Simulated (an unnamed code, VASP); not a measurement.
## TiSeS in VASP and in the unnamed code

Contents of INCAR:

```
SYSTEM = TiSeS
PREC = Accurate
ENCUT = 600
EDIFF = 1E-7
ISMEAR = 0
SIGMA = 0.1
LREAL = .FALSE.
LASPH = .TRUE.
NELM = 100
ALGO = Normal
ISIF = 3
LWAVE = .FALSE.
LCHARG = .FALSE.
GGA = CA
IBRION = 2
NSW = 70
EDIFFG = -0.005
```

KPOINTS

```
Automatic mesh
0
G
  15 15 8
  0 0 0
```

POSCAR

```
TiSeS
1.0
    3.4166405621      0.0000000000      0.0000000000
   -1.7083202810      2.9588975224      0.0000000000
    0.0000000000      0.0000000000      5.7484602068
Ti Se S
1 1 1
Direct
    0.3333333333      0.6666666667      0.9847888504
    0.6666666667      0.3333333333      0.2672110605
    0.0000000000      0.0000000000      0.7480010791
```

Input for the unnamed code:

```yaml
crystal:
  lattice:
    - [3.4166405621, 0.0, 0.0]
    - [-1.708320281, 2.9588975224, 0.0]
    - [0.0, 0.0, 5.7484602068]
  atoms:
    - { symbol: Ti, position: [0.3333333333, 0.6666666667, 0.9847888504] }
    - { symbol: Se, position: [0.6666666667, 0.3333333333, 0.2672110605] }
    - { symbol: S, position: [0.0, 0.0, 0.7480010791] }
basis:
  ecutwfc: 420
kpoints:
  mp_grid: { grid: [15, 15, 8] }
hamiltonian:
  xc: lda
scf:
  occupations: { method: gaussian, width: 0.1 }
output:
  forces: true
  stress: true
  eigenvalues: true
relax:
  adjacent_minimum: "off"
  f_tol: 0.005
  max_steps: 50
  cell: { stress_tol: 0.05 }
```

Alike in both runs: task relaxation of cell and atoms; functional LDA; k mesh 15 × 15 × 8; occupations gaussian, width 0.1 eV; no spin polarisation.

|  | VASP | unnamed code |
| --- | --- | --- |
| version | VASP 6.6.1 | unnamed code |
| potentials or method | VASP PAW LDA potentials, release 64 (Ti_sv, Se, S), cutoff 600 eV | scalar-relativistic, plane waves, PAW |
| valence electrons in the cell | 24 | 34 |

```csv
,VASP,unnamed code,unnamed code less VASP
"gap on the k mesh at the Fermi level, each at its own relaxed structure (eV)",none,none,-
relaxed volume (Å³/atom),18.66,18.64,-0.019
relaxed cell length with the largest relative difference (Å),3.374,3.373,-0.0012
```

LDA's correlation is that of Perdew and Zunger in VASP and of Perdew and Wang (1992) in the unnamed code. A gap of «none» marks a metal or a gap that the smearing closes. VASP's potentials hold 24 valence electrons a cell and the unnamed code's 34, so a difference there can come from the potentials and not from the codes.
